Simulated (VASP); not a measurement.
# CdSnO2 (P4/mmm) in VASP: a series of runs

CdSnO2 is run at these levels: PBE; tasks: relaxation of cell and atoms, single point.

Everything below comes from runs of VASP 6.6.1. Logs are shortened: lines on timing, memory, paths and dates and some standing lists are left out, and cuts for length are marked.

### 1 The cell of the first run

The structure is tetragonal, space group P4/mmm (No. 123). Conventional cell: a = 2.891 Å, b = 2.891 Å, c = 7.217 Å, α = 90.00°, β = 90.00°, γ = 90.00°. Within 3.7 Å of Cd (site symmetry 4/mmm) lie 8 O at 2.63 Å and 4 Cd at 2.89 Å and 2 Sn at 3.61 Å. Within 3.7 Å of Sn (site symmetry 4/mmm) lie 8 O at 2.82 Å and 4 Sn at 2.89 Å and 2 Cd at 3.61 Å. O (site symmetry 4mm) has 4 Cd at 2.63 Å and 4 Sn at 2.82 Å and 5 O at 2.89 to 3.32 Å within 3.5 Å.

The cell was generated, and may not be a known phase.

### 2 Relaxation of cell and atoms, PBE

Contents of INCAR:

```
ALGO = Normal
EDIFF = 1E-7
EDIFFG = -0.08
ENCUT = 600
GGA = PE
GGA_COMPAT = False
IBRION = 2
ISIF = 3
ISMEAR = 0
LASPH = True
LCHARG = False
LREAL = False
LWAVE = False
NELM = 120
NELMIN = 4
NSW = 36
PREC = Accurate
SIGMA = 0.15
```

Contents of KPOINTS:

```
k-points
0
Gamma
  5 5 2
```

Contents of POSCAR:

```
CdSnO2
1.0
    2.8909174300      0.0000000000      0.0000000000
    0.0000000000      2.8909174300      0.0000000000
    0.0000000000      0.0000000000      7.2173244400
Cd Sn O
1 1 2
Direct
    0.0000000000      0.0000000000      0.0000000000
    0.0000000000      0.0000000000      0.5000000000
    0.5000000000      0.5000000000      0.2300000000
    0.5000000000      0.5000000000      0.7700000000
```

Potentials or basis: VASP PAW PBE potentials, release 64 (Cd, Sn_d, O).

On the command line:

```
> cat potpaw_PBE.64/Cd/POTCAR potpaw_PBE.64/Sn_d/POTCAR potpaw_PBE.64/O/POTCAR > POTCAR
> mpirun -np 1 vasp_std > vasp.out
```

OUTCAR:

```text
EDIFF = 1E-7
   EDIFFG = -0.08
   ENCUT = 600
   GGA = PE
   IBRION = 2
   ISIF = 3
   ISMEAR = 0
   LASPH = True
   LREAL = False
   NELM = 120
   NELMIN = 4
   NSW = 36
   PREC = Accurate

 ion  position               nearest neighbor table
   1  0.000  0.000  0.000-   3 2.63   4 2.63   3 2.63   4 2.63   3 2.63   4 2.63   3 2.63   4 2.63
                             2 3.61   2 3.61
   2  0.000  0.000  0.500-   3 2.82   4 2.82   3 2.82   4 2.82   3 2.82   4 2.82   3 2.82   4 2.82
                             1 3.61   1 3.61
   3  0.500  0.500  0.230-   1 2.63   1 2.63   1 2.63   1 2.63   2 2.82   2 2.82   2 2.82   2 2.82

   4  0.500  0.500  0.770-   1 2.63   1 2.63   1 2.63   1 2.63   2 2.82   2 2.82   2 2.82   2 2.82

  LATTYP: Found a simple tetragonal cell.
 ALAT       =     2.8909174300
 C/A-ratio  =     2.4965515670

  Lattice vectors:

 A1 = (   2.8909174300,   0.0000000000,   0.0000000000)
 A2 = (   0.0000000000,   2.8909174300,   0.0000000000)
 A3 = (   0.0000000000,   0.0000000000,   7.2173244400)

Analysis of symmetry for initial positions (statically):
=====================================================================
 Subroutine PRICEL returns:
 Original cell was already a primitive cell.

 Routine SETGRP: Setting up the symmetry group for a
 simple tetragonal supercell.

 Subroutine GETGRP returns: Found 16 space group operations
 (whereof 16 operations were pure point group operations)
 out of a pool of 16 trial point group operations.

The static configuration has the point symmetry D_4h.

Analysis of symmetry for dynamics (positions and initial velocities):
=====================================================================
 Subroutine PRICEL returns:
 Original cell was already a primitive cell.

 Routine SETGRP: Setting up the symmetry group for a
 simple tetragonal supercell.

 Subroutine GETGRP returns: Found 16 space group operations
 (whereof 16 operations were pure point group operations)
 out of a pool of 16 trial point group operations.

The dynamic configuration has the point symmetry D_4h.

 Subroutine INISYM returns: Found 16 space group operations
 (whereof 16 operations are pure point group operations),
 and found     1 'primitive' translations

----------------------------------------------------------------------------------------

                                     Primitive cell

  volume of cell :      60.3181

  direct lattice vectors                    reciprocal lattice vectors
     2.890917430  0.000000000  0.000000000     0.345910952  0.000000000  0.000000000
     0.000000000  2.890917430  0.000000000     0.000000000  0.345910952  0.000000000
     0.000000000  0.000000000  7.217324440     0.000000000  0.000000000  0.138555500

  length of vectors
     2.890917430  2.890917430  7.217324440     0.345910952  0.345910952  0.138555500

  position of ions in fractional coordinates (direct lattice)
     0.000000000  0.000000000  0.000000000
     0.000000000  0.000000000  0.500000000
     0.500000000  0.500000000  0.230000000
     0.500000000  0.500000000  0.770000000

  ion indices of the primitive-cell ions
   primitive index   ion index
                 1           1
                 2           2
                 3           3
                 4           4

----------------------------------------------------------------------------------------

 KPOINTS: k-points

Automatic generation of k-mesh.
 Grid dimensions read from file:
 generate k-points for:    5    5    2

 Generating k-lattice:

  Cartesian coordinates                     Fractional coordinates (reciprocal lattice)
     0.069182190  0.000000000  0.000000000     0.200000000  0.000000000  0.000000000
     0.000000000  0.069182190  0.000000000     0.000000000  0.200000000  0.000000000
     0.000000000  0.000000000  0.069277750     0.000000000  0.000000000  0.500000000

  Length of vectors
     0.069182190  0.069182190  0.069277750

  Shift w.r.t. Gamma in fractional coordinates (k-lattice)
     0.000000000  0.000000000  0.000000000

 Subroutine IBZKPT returns following result:
 ===========================================

 Found     12 irreducible k-points:

 Following reciprocal coordinates:
            Coordinates               Weight
  0.000000  0.000000  0.000000      1.000000
  0.200000  0.000000  0.000000      4.000000
  0.400000  0.000000  0.000000      4.000000
  0.200000  0.200000  0.000000      4.000000
  0.400000  0.200000  0.000000      8.000000
  0.400000  0.400000  0.000000      4.000000
  0.000000  0.000000  0.500000      1.000000
  0.200000  0.000000  0.500000      4.000000
  0.400000  0.000000  0.500000      4.000000
  0.200000  0.200000  0.500000      4.000000
  0.400000  0.200000  0.500000      8.000000
  0.400000  0.400000  0.500000      4.000000
   k-points           NKPTS =     12   k-points in BZ     NKDIM =     12   number of bands    NBANDS=     23
   number of dos      NEDOS =    301   number of ions     NIONS =      4
   total plane-waves  NPLWV =  34560
   dimension x,y,z NGX =    24 NGY =   24 NGZ =   60
   dimension x,y,z NGXF=    48 NGYF=   48 NGZF=  120
   ions per type =               1   1   2
   NGX,Y,Z   is equivalent  to a cutoff of  13.80, 13.80, 13.82 a.u.
   NGXF,Y,Z  is equivalent  to a cutoff of  27.60, 27.60, 27.64 a.u.
 SYSTEM =  unknown system
   PREC   = accura    normal or accurate (medium, high low for compatibility)
   ISTART =      0    job   : 0-new  1-cont  2-samecut
   ICHARG =      2    charge: 1-file 2-atom 10-const
   ISPIN  =      1    spin polarized calculation?
   LNONCOLLINEAR =      F non collinear calculations
   LSORBIT =      F    spin-orbit coupling
   LASPH  =      T    aspherical Exc in radial PAW
   ENCUT  =  600.0 eV  44.10 Ry    6.64 a.u.   5.77  5.77 14.41*2*pi/ulx,y,z
   NELM   =    120;   NELMIN=  4; NELMDL= -5     # of ELM steps
   EDIFF  = 0.1E-06   stopping-criterion for ELM
   LREAL  =      F    real-space projection
   EDIFFG = -.8E-01   stopping-criterion for IOM
   NSW    =     36    number of steps for IOM
   IBRION =      2    ionic relax: 0-MD 1-quasi-New 2-CG
   NFREE  =      1    steps in history (QN), initial steepest desc. (CG)
   ISIF   =      3    stress and relaxation
   ISYM   =      2    0-nonsym 1-usesym 2-fastsym
   POTIM  = 0.5000    time-step for ionic-motion
   TEBEG  =    0.0;   TEEND  =   0.0 temperature during run
   PSTRESS=    0.0 pullay stress
   NELECT =      38.0000    total number of electrons
   NUPDOWN=      -1.0000    fix difference up-down
   EMIN   =  10.00;   EMAX   =-10.00  energy-range for DOS
   EFERMI =   0.00;   METHOD = LEGACY
   ISMEAR =     0;   SIGMA  =   0.15  broadening in eV -4-tet -1-fermi 0-gaus
   EFERMI_NEDOS =   21; number of points for ismear=-14 and -15
   IALGO  =     38    algorithm
   IMIX   =      4    mixing-type and parameters
     AMIX     =   0.40;   BMIX     =  1.00
     AMIX_MAG =   1.60;   BMIX_MAG =  1.00
  volume/ion in A,a.u.               =      15.08       101.76
  Fermi-wavevector in a.u.,A,eV,Ry     =   1.403417  2.652074 26.797765  1.969580
  Thomas-Fermi vector in A             =   2.526081
   LORBIT       =      0    0 simple, 1 ext, 2 COOP (PROOUT), +10 PAW based schemes
   GGA     = PE    functional components
   LHFCALC =     F    Hartree Fock is set to
   AEXX    =    0.0000 exact exchange contribution
   IVDW    =     0    specifies the selected vdW correction
   LEPSILON=     F    determine dielectric tensor
   LRPA    =     F    only Hartree local field effects (RPA)
 conjugate gradient relaxation of ions
 non-spin polarized calculation
 Gauss-broadening in eV      SIGMA  =   0.15
  energy-cutoff  :      600.00
  volume of cell :       60.32
 maximum number of plane-waves:      2034
 NGX is ok and might be reduce to    24
   NGX = 11   NGY = 11   NGZ = 29

--------------------------------------- Ionic step        1  -------------------------------------------

 number of electron      37.9999999 magnetization

 Free energy of the ion-electron system (eV)
  ---------------------------------------------------
  ext. energy  EPLUGINS =         0.00000000
  ---------------------------------------------------
  free energy    TOTEN  =       -15.57519808 eV

  energy without entropy =      -15.54494239  energy(sigma->0) =      -15.56007024

------------------------ aborting loop because EDIFF is reached ----------------------------------------

  FORCE on cell =-STRESS in cart. coord.  units (eV):
  Direction    XX          YY          ZZ          XY          YZ          ZX
  --------------------------------------------------------------------------------------
  -------------------------------------------------------------------------------------
  Total        2.3352811      2.3352811    -10.0236576      0.0000000      0.0000000      0.0000000
  in kB       62.0300509     62.0300509   -266.2497448      0.0000000      0.0000000      0.0000000
  external PRESSURE =     -47.3965477 kB  Pullay stress =       0.0000000 kB

 VOLUME and BASIS-vectors are now :
 -----------------------------------------------------------------------------
  energy-cutoff  :      600.00
  volume of cell :       60.32
      direct lattice vectors                 reciprocal lattice vectors
     2.890917430  0.000000000  0.000000000     0.345910952  0.000000000  0.000000000
     0.000000000  2.890917430  0.000000000     0.000000000  0.345910952  0.000000000
     0.000000000  0.000000000  7.217324440     0.000000000  0.000000000  0.138555500
[... 229 lines left out ...]
 POSITION                                       TOTAL-FORCE (eV/Angst)
 -----------------------------------------------------------------------------------
      3.03190      0.00000     -0.00000        -0.000000      0.000000      0.000000
      3.03190      0.00000      3.06980        -0.000000      0.000000      0.000000
      1.51595      1.51595      1.43281         0.000000      0.000000      0.126604
      1.51595      1.51595      4.70678        -0.000000     -0.000000     -0.126604
 -----------------------------------------------------------------------------------
    total drift:                                0.000000     -0.000000     -0.000000

  FREE ENERGIE OF THE ION-ELECTRON SYSTEM (eV)
  ---------------------------------------------------
  free  energy   TOTEN  =       -16.6194117144 eV

  energy  without entropy=      -16.6119814699  energy(sigma->0) =      -16.61569659

--------------------------------------- Ionic step        8  -------------------------------------------

 number of electron      38.0000011 magnetization

 Free energy of the ion-electron system (eV)
  ---------------------------------------------------
  ext. energy  EPLUGINS =         0.00000000
  ---------------------------------------------------
  free energy    TOTEN  =       -16.62144761 eV

  energy without entropy =      -16.61421618  energy(sigma->0) =      -16.61783189

 E-fermi :   5.7897     XC(G=0): -11.5615

 val. band max:        5.6905475610   @ k =   0.2000   0.2000   0.5000
 cond. band min:       6.0542930635   @ k =   0.4000   0.0000   0.0000
 fundamental gap:      0.3637455025
 Fermi energy:         5.7897301428

 k-point     1 :       0.0000    0.0000    0.0000
  band No.  band energies     occupation
      1     -15.9539      2.00000
      2     -15.7617      2.00000
      3     -15.5381      2.00000
      4     -15.5381      2.00000
      5     -15.4986      2.00000
      6     -12.1141      2.00000
[... 15 lines left out ...]
     22      13.8697      0.00000
     23      13.8697      0.00000
[... 306 lines left out ...]
 POSITION                                       TOTAL-FORCE (eV/Angst)
 -----------------------------------------------------------------------------------
      0.00000      0.00000      0.00000        -0.000000      0.000000      0.000000
      0.00000      0.00000      3.06820        -0.000000      0.000000      0.000000
      1.51441      1.51441      1.44720         0.000000      0.000000      0.002329
      1.51441      1.51441      4.68920        -0.000000     -0.000000     -0.002329
 -----------------------------------------------------------------------------------
    total drift:                                0.000000     -0.000000      0.000000

  FREE ENERGIE OF THE ION-ELECTRON SYSTEM (eV)
  ---------------------------------------------------
  free  energy   TOTEN  =       -16.6214476075 eV

  energy  without entropy=      -16.6142161772  energy(sigma->0) =      -16.61783189

 reached required accuracy - stopping structural energy minimisation
```

Wall time 2.6 min (1 thread of Intel Xeon 8481C, shared host); peak memory 0.2 GiB.

Results:

| Quantity | Value |
| --- | --- |
| Free energy | -16.6214 eV |
| Relaxed volume | 14.07 Å³/atom |
| Relaxed cell | a = 3.029 Å, b = 3.029 Å, c = 6.136 Å, α = 90.00°, β = 90.00°, γ = 90.00° |
| Space group after relaxing (to 0.1 Å) | P4/mmm (No. 123) |
| Energy gained by relaxing | 261.6 meV/atom |
| Ionic steps | 8 |
| Pressure after relaxing | 0.1 GPa |
| Band gap on the k mesh | zero (bands 19 and 20 overlap by 0.85 eV) |

Forces on the atoms (eV/Å):
```
Cd   0.000  0.000  0.000
Sn   0.000  0.000  0.000
O    0.000  0.000  0.002
O    0.000  0.000 -0.002
```

Step by step:
```tsv
step	energy change (eV)	largest force (eV/Å)	pressure (GPa)	volume (Å³)
1	0.0000	0.1469	-4.74	60.32
2	-0.9696	0.2651	0.47	56.06
3	-1.0144	0.3312	2.39	55.16
4	-1.0159	0.3507	2.99	54.91
5	-1.0380	0.2212	-1.14	56.90
6	-1.0388	0.2408	-0.51	56.57
7	-1.0442	0.1266	-0.24	56.44
8	-1.0462	0.0023	0.08	56.29
```

Final structure:
```
CELL_PARAMETERS angstrom
3.02881 0.00000 0.00000
0.00000 3.02881 0.00000
0.00000 0.00000 6.13641
ATOMIC_POSITIONS crystal
Cd 0.00000 0.00000 0.00000
Sn 0.00000 0.00000 0.50000
O 0.50000 0.50000 0.23584
O 0.50000 0.50000 0.76416
```

Caveat: the k points lie up to 0.51 Å⁻¹ apart in the final cell, too coarse for converged energies and pressures of a metal; spin-orbit coupling is left out, which moves the levels of the heavy elements.

(Part 1 of 2 ends here.)

The gap in the log of VASP goes by the Fermi energy; the results here count the filled bands.